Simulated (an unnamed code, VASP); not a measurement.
V in VASP and in the unnamed code

Contents of INCAR:

```
PREC = Accurate
ENCUT = 600
EDIFF = 1E-7
ISMEAR = -1
SIGMA = 0.05
LREAL = False
LASPH = True
NELM = 150
ALGO = Normal
ISIF = 3
LWAVE = False
LCHARG = False
ISPIN = 2
MAGMOM = 2 2
LORBIT = 11
LMAXMIX = 4
GGA = PS
IBRION = 2
NSW = 80
EDIFFG = -0.005
```

File KPOINTS:

```
Automatic mesh
0
Gamma
  12 12 6
```

POSCAR

```
V
1.0
    2.6042941027      0.0000000000      0.0000000000
   -1.3021470513      2.2553848518      0.0000000000
    0.0000000000      0.0000000000      4.7233360000
V
2
Direct
    0.3333333333      0.6666666667      0.2500000000
    0.6666666667      0.3333333333      0.7500000000
```

The input input.yaml:

```yaml
crystal:
  lattice:
    - [2.6042941027, 0.0, 0.0]
    - [-1.3021470513, 2.2553848518, 0.0]
    - [0.0, 0.0, 4.723336]
  atoms:
    - { symbol: V, position: [0.3333333333, 0.6666666667, 0.25], spin: 2.0 }
    - { symbol: V, position: [0.6666666667, 0.3333333333, 0.75], spin: 2.0 }
kpoints:
  mp_grid: { grid: [12, 12, 6] }
scf:
  occupations: { method: fermi_dirac, width: 0.05 }
hamiltonian:
  xc: pbesol
  pseudopotentials: { kind: all_electron, lapw: { basis_error: 0.001 } }
magnetization:
  spin_polarized: true
output:
  forces: true
  stress: true
relax:
  f_tol: 0.005
  max_steps: 60
  cell: {}
```

Alike in both runs: task relaxation of cell and atoms; functional PBEsol; k mesh 12 × 12 × 6; occupations fermi-dirac, width 0.05 eV; collinear spin.

```csv
,VASP,unnamed code
version,VASP 6.6.1,unnamed code
potentials or method,"VASP PAW PBE potentials, release 64 (V_sv), cutoff 600 eV","all-electron LAPW, scalar-relativistic"
```

|  | VASP | unnamed code | unnamed code less VASP |
| --- | --- | --- | --- |
| net moment per atom (μB) | 0.00 | 0.00 | 0.000 |
| relaxed volume (Å³/atom) | 13.31 | 13.30 | -0.010 |
| relaxed length of the cell vector where the two differ most in proportion (Å) | 2.570 | 2.569 | -0.0008 |

VASP's potentials were made for PBE, not for PBEsol. The unnamed code ran all-electron here, and VASP with PAW potentials.

Time and hardware:

|  | VASP | unnamed code |
| --- | --- | --- |
| wall time | not given | 62 s |
| run on | 1 core | 2 threads |
| processor | Intel Xeon 6975P-C (Granite Rapids) | Arm Neoverse V1 |
| launch command | `mpirun -np 1 vasp_std > vasp.out` | `dft run input.yaml --threads 2 --pin off --max-ram 6144MiB --backend cpu --events-out ev --progress --plain --runs-dir out` |

Each time is that of a single run on a shared host, so it is rough. The unnamed code's time covers its whole relaxation, of 6 steps. The unnamed code was a development build. These times show the scale of the cost.
